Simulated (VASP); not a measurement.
# Be4ZnSe (Pmm2) in VASP: relaxation of cell and atoms with PBE

Aim: the relaxation of cell and atoms of Be4ZnSe with PBE.

Everything below comes from runs of VASP 6.6.1. Logs are shortened: lines on timing, memory, paths and dates and some standing lists are left out, and cuts for length are marked.

### Step 1. The cell of the first run

The structure is orthorhombic, space group Pmm2 (No. 25). The conventional cell has a = 3.650 Å, b = 3.650 Å, c = 5.140 Å, α = 90.00°, β = 90.00°, γ = 90.00°. Be (site symmetry mm2) has 8 Be at 2.23 to 2.58 Å and 2 Zn at 2.23 Å and 2 Se at 2.23 Å within 3.0 Å. Within 3.0 Å of Be (site symmetry mm2) lie 6 Be at 2.23 Å and 4 Zn at 2.58 Å. Be (site symmetry mm2) has 6 Be at 2.23 to 2.58 Å and 2 Zn at 2.23 Å and 2 Se at 2.23 Å within 3.0 Å. Within 3.0 Å of Be (site symmetry mm2) lie 4 Be at 2.23 to 2.57 Å and 2 Zn at 2.23 Å and 2 Se at 2.23 Å. Zn (site symmetry mm2) has 10 Be at 2.23 to 2.58 Å and 2 Se at 2.57 Å within 3.0 Å. Se (site symmetry mm2) has 6 Be at 2.23 Å and 2 Zn at 2.57 Å within 3.0 Å.

### Step 2. Relaxation of cell and atoms, PBE

Contents of INCAR:

```
SYSTEM = Be4ZnSe
ALGO     = Normal         ! electronic algorithm
EDIFF    = 1E-7           ! SCF threshold, eV
EDIFFG   = -0.08          ! ionic threshold
ENCUT    = 600            ! plane-wave cutoff, eV
GGA      = PE             ! functional
GGA_COMPAT= .False.      
IBRION   = 2              ! ionic algorithm
ISIF     = 3              ! what is computed and relaxed
ISMEAR   = 0              ! smearing method
LASPH    = .True.         ! aspherical terms in the spheres
LCHARG   = .False.        ! write CHGCAR
LREAL    = .False.        ! projectors in reciprocal space
LWAVE    = .False.        ! write WAVECAR
NELM     = 120            ! most SCF steps
NELMIN   = 4            
NSW      = 36             ! ionic steps
PREC     = Accurate       ! precision mode
SIGMA    = 0.2            ! smearing width, eV
```

Contents of KPOINTS:

```
k-points
0
Gamma
  5 5 3
  0 0 0
```

Contents of POSCAR:

```
Be4ZnSe
1.0
    3.6500000000      0.0000000000      0.0000000000
    0.0000000000      3.6500000000      0.0000000000
    0.0000000000      0.0000000000      5.1400000000
Be Zn Se
4 1 1
Direct
    0.5000000000      0.0000000000      0.7500000000
    0.5000000000      0.5000000000      0.5000000000
    0.0000000000      0.5000000000      0.7500000000
    0.5000000000      0.0000000000      0.2500000000
    0.0000000000      0.0000000000      0.5000000000
    0.0000000000      0.0000000000      0.0000000000
```

Potentials or basis: VASP PAW PBE potentials, release 64 (Be, Zn, Se).

Launch:

```
cat potpaw_PBE.64/Be/POTCAR potpaw_PBE.64/Zn/POTCAR potpaw_PBE.64/Se/POTCAR > POTCAR
mpirun -np 1 vasp_std > vasp.out
```

OUTCAR:

```text
SYSTEM = Be4ZnSe
   EDIFF = 1E-7
   EDIFFG = -0.08
   ENCUT = 600
   GGA = PE
   IBRION = 2
   ISIF = 3
   ISMEAR = 0
   LASPH = .True.
   LREAL = .False.
   NELM = 120
   NELMIN = 4
   NSW = 36
   PREC = Accurate

 ion  position               nearest neighbor table
   1  0.500  0.000  0.750-   2 2.23   5 2.23   6 2.23   2 2.23   5 2.23   6 2.23
   2  0.500  0.500  0.500-   1 2.23   3 2.23   4 2.23   1 2.23   4 2.23   3 2.23   5 2.58   5 2.58
                             5 2.58   5 2.58
   3  0.000  0.500  0.750-   2 2.23   5 2.23   6 2.23   5 2.23   6 2.23   2 2.23
   4  0.500  0.000  0.250-   2 2.23   5 2.23   6 2.23   2 2.23   5 2.23   6 2.23
   5  0.000  0.000  0.500-   1 2.23   3 2.23   4 2.23   3 2.23   1 2.23   4 2.23   6 2.57   6 2.57
                             2 2.58   2 2.58   2 2.58   2 2.58
   6  0.000  0.000  0.000-   1 2.23   3 2.23   4 2.23   3 2.23   1 2.23   4 2.23   5 2.57   5 2.57

  LATTYP: Found a simple tetragonal cell.
 ALAT       =     3.6500000000
 C/A-ratio  =     1.4082191781

  Lattice vectors:

 A1 = (   3.6500000000,   0.0000000000,   0.0000000000)
 A2 = (   0.0000000000,   3.6500000000,   0.0000000000)
 A3 = (   0.0000000000,   0.0000000000,   5.1400000000)

Analysis of symmetry for initial positions (statically):
=====================================================================
 Subroutine PRICEL returns:
 Original cell was already a primitive cell.

 Routine SETGRP: Setting up the symmetry group for a
 simple tetragonal supercell.

 Subroutine GETGRP returns: Found  4 space group operations
 (whereof  4 operations were pure point group operations)
 out of a pool of 16 trial point group operations.

The static configuration has the point symmetry C_2v.

Analysis of symmetry for dynamics (positions and initial velocities):
=====================================================================
 Subroutine PRICEL returns:
 Original cell was already a primitive cell.

 Routine SETGRP: Setting up the symmetry group for a
 simple tetragonal supercell.

 Subroutine GETGRP returns: Found  4 space group operations
 (whereof  4 operations were pure point group operations)
 out of a pool of 16 trial point group operations.

The dynamic configuration has the point symmetry C_2v.

 Subroutine INISYM returns: Found  4 space group operations
 (whereof  4 operations are pure point group operations),
 and found     1 'primitive' translations

----------------------------------------------------------------------------------------

                                     Primitive cell

  volume of cell :      68.4776

  direct lattice vectors                    reciprocal lattice vectors
     3.650000000  0.000000000  0.000000000     0.273972603  0.000000000  0.000000000
     0.000000000  3.650000000  0.000000000     0.000000000  0.273972603  0.000000000
     0.000000000  0.000000000  5.140000000     0.000000000  0.000000000  0.194552529

  length of vectors
     3.650000000  3.650000000  5.140000000     0.273972603  0.273972603  0.194552529

  position of ions in fractional coordinates (direct lattice)
     0.500000000  0.000000000  0.750000000
     0.500000000  0.500000000  0.500000000
     0.000000000  0.500000000  0.750000000
     0.500000000  0.000000000  0.250000000
     0.000000000  0.000000000  0.500000000
     0.000000000  0.000000000  0.000000000

  ion indices of the primitive-cell ions
   primitive index   ion index
                 1           1
                 2           2
                 3           3
                 4           4
                 5           5
                 6           6

----------------------------------------------------------------------------------------

 KPOINTS: k-points

Automatic generation of k-mesh.
 Grid dimensions read from file:
 generate k-points for:    5    5    3

 Generating k-lattice:

  Cartesian coordinates                     Fractional coordinates (reciprocal lattice)
     0.054794521  0.000000000  0.000000000     0.200000000  0.000000000  0.000000000
     0.000000000  0.054794521  0.000000000     0.000000000  0.200000000  0.000000000
     0.000000000  0.000000000  0.064850843     0.000000000  0.000000000  0.333333333

  Length of vectors
     0.054794521  0.054794521  0.064850843

  Shift w.r.t. Gamma in fractional coordinates (k-lattice)
     0.000000000  0.000000000  0.000000000

 Subroutine IBZKPT returns following result:
 ===========================================

 Found     18 irreducible k-points:

 Following reciprocal coordinates:
            Coordinates               Weight
  0.000000  0.000000  0.000000      1.000000
  0.200000  0.000000  0.000000      2.000000
  0.000000  0.200000  0.000000      2.000000
  0.400000  0.000000  0.000000      2.000000
  0.000000  0.400000  0.000000      2.000000
  0.200000  0.200000  0.000000      4.000000
[... 10 lines left out ...]
 -0.200000  0.400000  0.333333      8.000000
  0.400000  0.400000  0.333333      8.000000
   k-points           NKPTS =     18   k-points in BZ     NKDIM =     18   number of bands    NBANDS=     17
   number of dos      NEDOS =    301   number of ions     NIONS =      6
   total plane-waves  NPLWV =  37800
   dimension x,y,z NGX =    30 NGY =   30 NGZ =   42
   dimension x,y,z NGXF=    60 NGYF=   60 NGZF=   84
   ions per type =               4   1   1
   NGX,Y,Z   is equivalent  to a cutoff of  13.66, 13.66, 13.58 a.u.
   NGXF,Y,Z  is equivalent  to a cutoff of  27.33, 27.33, 27.17 a.u.
 SYSTEM =  Be4ZnSe
   PREC   = accura    normal or accurate (medium, high low for compatibility)
   ISTART =      0    job   : 0-new  1-cont  2-samecut
   ICHARG =      2    charge: 1-file 2-atom 10-const
   ISPIN  =      1    spin polarized calculation?
   LNONCOLLINEAR =      F non collinear calculations
   LSORBIT =      F    spin-orbit coupling
   LASPH  =      T    aspherical Exc in radial PAW
   ENCUT  =  600.0 eV  44.10 Ry    6.64 a.u.   7.29  7.29 10.27*2*pi/ulx,y,z
   NELM   =    120;   NELMIN=  4; NELMDL= -5     # of ELM steps
   EDIFF  = 0.1E-06   stopping-criterion for ELM
   LREAL  =      F    real-space projection
   EDIFFG = -.8E-01   stopping-criterion for IOM
   NSW    =     36    number of steps for IOM
   IBRION =      2    ionic relax: 0-MD 1-quasi-New 2-CG
   NFREE  =      1    steps in history (QN), initial steepest desc. (CG)
   ISIF   =      3    stress and relaxation
   ISYM   =      2    0-nonsym 1-usesym 2-fastsym
   POTIM  = 0.5000    time-step for ionic-motion
   TEBEG  =    0.0;   TEEND  =   0.0 temperature during run
   PSTRESS=    0.0 pullay stress
   NELECT =      26.0000    total number of electrons
   NUPDOWN=      -1.0000    fix difference up-down
   EMIN   =  10.00;   EMAX   =-10.00  energy-range for DOS
   EFERMI =   0.00;   METHOD = LEGACY
   ISMEAR =     0;   SIGMA  =   0.20  broadening in eV -4-tet -1-fermi 0-gaus
   EFERMI_NEDOS =   21; number of points for ismear=-14 and -15
   IALGO  =     38    algorithm
   IMIX   =      4    mixing-type and parameters
     AMIX     =   0.40;   BMIX     =  1.00
     AMIX_MAG =   1.60;   BMIX_MAG =  1.00
  volume/ion in A,a.u.               =      11.41        77.02
  Fermi-wavevector in a.u.,A,eV,Ry     =   1.185449  2.240174 19.120133  1.405290
  Thomas-Fermi vector in A             =   2.321643
   LORBIT       =      0    0 simple, 1 ext, 2 COOP (PROOUT), +10 PAW based schemes
   GGA     = PE    functional components
   LHFCALC =     F    Hartree Fock is set to
   AEXX    =    0.0000 exact exchange contribution
   IVDW    =     0    specifies the selected vdW correction
   LEPSILON=     F    determine dielectric tensor
   LRPA    =     F    only Hartree local field effects (RPA)
 conjugate gradient relaxation of ions
 non-spin polarized calculation
 Gauss-broadening in eV      SIGMA  =   0.20
  energy-cutoff  :      600.00
  volume of cell :       68.48
 maximum number of plane-waves:      2303
 NGX is ok and might be reduce to    30

--------------------------------------- Ionic step        1  -------------------------------------------

 number of electron      25.9999993 magnetization

 Free energy of the ion-electron system (eV)
  ---------------------------------------------------
  ext. energy  EPLUGINS =         0.00000000
  ---------------------------------------------------
  free energy    TOTEN  =       -16.74246787 eV

  energy without entropy =      -16.72442621  energy(sigma->0) =      -16.73344704

------------------------ aborting loop because EDIFF is reached ----------------------------------------

  FORCE on cell =-STRESS in cart. coord.  units (eV):
  Direction    XX          YY          ZZ          XY          YZ          ZX
  --------------------------------------------------------------------------------------
  -------------------------------------------------------------------------------------
  Total        7.2491161     -0.6792177     14.3526966      0.0000000      0.0000000      0.0000000
  in kB      169.6081792    -15.8917137    335.8112484      0.0000000      0.0000000      0.0000000
  external PRESSURE =     163.1759046 kB  Pullay stress =       0.0000000 kB
[... 65 lines left out ...]
  energy  without entropy=      -17.9419050728  energy(sigma->0) =      -17.95314077

--------------------------------------- Ionic step        3  -------------------------------------------

 number of electron      25.9999995 magnetization

 E-fermi :   4.5254     XC(G=0):  -9.9103

 val. band max:        4.4945417574   @ k =   0.0000   0.2000   0.0000
 cond. band min:       4.5782732273   @ k =  -0.2000   0.4000   0.0000
 fundamental gap:      0.0837314698
 Fermi energy:         4.5253996432

 k-point     1 :       0.0000    0.0000    0.0000
  band No.  band energies     occupation
      1     -10.5519      2.00000
      2      -4.1700      2.00000
      3      -3.4170      2.00000
      4      -3.3880      2.00000
      5      -3.2653      2.00000
      6      -3.1227      2.00000
[... 9 lines left out ...]
     16       6.7520      0.00000
     17       6.9845      0.00000
[... 371 lines left out ...]
  FREE ENERGIE OF THE ION-ELECTRON SYSTEM (eV)
  ---------------------------------------------------
  free  energy   TOTEN  =       -17.9698031399 eV

  energy  without entropy=      -17.9452092243  energy(sigma->0) =      -17.95750618

[... ionic steps 4 to 11 ...]

--------------------------------------- Ionic step       12  -------------------------------------------

 number of electron      26.0000021 magnetization

------------------------ aborting loop because EDIFF is reached ----------------------------------------

  FORCE on cell =-STRESS in cart. coord.  units (eV):
  Direction    XX          YY          ZZ          XY          YZ          ZX
  --------------------------------------------------------------------------------------
  -------------------------------------------------------------------------------------
  Total       -0.1869730     -0.1800889      0.0507047      0.0000000      0.0000000      0.0000000
  in kB       -3.9138913     -3.7697874      1.0613988      0.0000000      0.0000000      0.0000000
  external PRESSURE =      -2.2074266 kB  Pullay stress =       0.0000000 kB
[... 65 lines left out ...]
  energy  without entropy=      -18.4325112836  energy(sigma->0) =      -18.44758258

--------------------------------------- Ionic step       14  -------------------------------------------

 number of electron      26.0000017 magnetization

 Free energy of the ion-electron system (eV)
  ---------------------------------------------------
  ext. energy  EPLUGINS =         0.00000000
  ---------------------------------------------------
  free energy    TOTEN  =       -18.46541152 eV

  energy without entropy =      -18.43533146  energy(sigma->0) =      -18.45037149

 E-fermi :   4.9081     XC(G=0): -10.2080

 val. band max:        4.8999162204   @ k =   0.4000   0.2000   0.0000
 cond. band min:       4.9218861682   @ k =  -0.2000   0.4000   0.3333
 fundamental gap:      0.0219699478
 Fermi energy:         4.9080986834

 k-point     1 :       0.0000    0.0000    0.0000
  band No.  band energies     occupation
      1     -10.1605      2.00000
      2      -4.4971      2.00000
      3      -3.0558      2.00000
      4      -2.9050      2.00000
      5      -2.8640      2.00000
      6      -2.7121      2.00000
[... 9 lines left out ...]
     16       8.4021      0.00000
     17       8.4148      0.00000
[... 371 lines left out ...]
  FREE ENERGIE OF THE ION-ELECTRON SYSTEM (eV)
  ---------------------------------------------------
  free  energy   TOTEN  =       -18.4654115177 eV

  energy  without entropy=      -18.4353314618  energy(sigma->0) =      -18.45037149

 reached required accuracy - stopping structural energy minimisation
```

Run time: 6.3 min. Hardware: 1 thread of Intel Xeon 8481C, shared host; peak memory 0.21 GiB.

What came out:

```
Free energy                           : -18.4654 eV
Relaxed volume                        : 12.61 Å³/atom
Relaxed cell                          : a = 3.526 Å, b = 3.320 Å, c = 6.465 Å, α = 90.00°, β = 90.00°, γ = 90.00°
Space group after relaxing (to 0.1 Å) : Pmm2 (No. 25)
Energy gained by relaxing             : 287.2 meV/atom
Ionic steps                           : 14
Pressure after relaxing               : 0.5 GPa
Largest force after relaxing          : 0.046 eV/Å
Band gap on the k mesh                : zero (bands 13 and 14 overlap by 2.21 eV)
```

Forces on the atoms (eV/Å):
```
Be   0.000  0.000 -0.001
Be   0.000  0.000  0.046
Be   0.000  0.000 -0.025
Be   0.000  0.000  0.009
Zn   0.000  0.000 -0.010
Se   0.000  0.000 -0.019
```

The path:
```csv
step,energy change (eV),largest force (eV/Å),pressure (GPa),volume (Å³)
1,0.0000,2.1453,16.32,68.48
2,-1.2219,0.9298,-2.86,80.39
3,-1.2273,0.9151,-3.96,81.54
4,-1.4631,0.6459,-2.16,79.11
5,-1.5912,0.2745,0.56,76.56
6,-1.3639,1.3807,8.01,71.23
7,-1.6073,0.4254,1.81,75.52
8,-1.6687,0.3647,0.19,76.81
9,-1.6764,0.3773,-0.50,77.41
10,-1.6984,0.3101,-0.26,77.00
11,-1.7090,0.2018,0.13,76.49
12,-1.7174,0.1362,-0.22,76.54
13,-1.7202,0.1025,-0.50,76.58
14,-1.7229,0.0459,0.51,75.67
```

Final structure:
```
Be Zn Se
1.0
     3.52575    0.00000    0.00000
     0.00000    3.32000    0.00000
     0.00000    0.00000    6.46491
Be Zn Se
4 1 1
Direct
  0.50000 0.00000 0.73426
  0.50000 0.50000 0.51084
  0.00000 0.50000 0.75681
  0.50000 0.00000 0.24959
  0.00000 0.00000 0.48617
  0.00000 0.00000 0.01233
```

Levels at points of the mesh, in eV from the Fermi level:
```tsv
k point	band 9	band 10	band 11	band 12	band 13	band 14	band 15	band 16	band 17
(0.00, 0.00, 0.00)	-3.43	-2.17	-1.62	0.06	0.69	1.09	2.23	3.49	3.51
```

Caveat: the k points lie up to 0.38 Å⁻¹ apart in the final cell, too coarse for converged energies and pressures of a metal; a cell axis changed by over 15 % at a fixed basis, so the end point is rough; the relaxation stopped at a loose force limit of 0.08 eV/Å, so its end isn't a converged minimum.

The gap in the log of VASP goes by the Fermi energy; the results here count the filled bands.